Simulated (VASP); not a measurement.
A run of VASP 6.6.1 is set up as follows.

The input INCAR:

```
  ALGO = Normal
  EDIFF = 1E-6
  ENCUT = 600
  GGA = PE
  GGA_COMPAT = F
  ISIF = 2
  ISMEAR = 0
  LASPH = T
  LCHARG = T
  LELF = T
  LREAL = F
  LVHAR = T
  LWAVE = F
  NBANDS = 36
  NELM = 120
  PREC = Accurate
  SIGMA = 0.1
```

The input KPOINTS:

```
k-points
0
Gamma
  12 12 12
```

POSCAR

```
BAs
1.0
    5.5336312410      0.0000000000      0.0000000000
   -2.7668156205      4.7922652299      0.0000000000
    0.0000000000      0.0000000000      3.1273788493
B As
3 3
Direct
    0.3162709650      0.0000000000      0.3333333333
    0.0000000000      0.3162709650      0.6666666667
    0.6837290350      0.6837290350      0.0000000000
    0.6806203772      0.0000000000      0.3333333333
    0.0000000000      0.6806203772      0.6666666667
    0.3193796228      0.3193796228      0.0000000000
```

Potentials or basis: VASP PAW PBE potentials, release 64 (B, As_d).

Launch:

```bash
$ cat potpaw_PBE.64/B/POTCAR potpaw_PBE.64/As_d/POTCAR > POTCAR
$ mpirun -np 1 vasp_std > vasp.out
```

**Question.** Predict the pressure.

**Answer.** -0.2 GPa.

**Question.** Estimate the band gap on the k mesh.

**Answer.** Zero (bands 27 and 28 overlap by 3.51 eV).

**Question.** What does it give for the largest force?

**Answer.** 0.005 eV/Å.

Stress tensor (GPa, compression positive):
```
-0.22  0.00  0.00
 0.00 -0.22  0.00
 0.00  0.00 -0.02
```

Time and hardware: the PBE single point behind this (6 atoms in its input) took 8 min of wall time on one MPI rank of Intel Xeon Platinum 8488C (Sapphire Rapids). The host was shared with other jobs, which can slow a run.
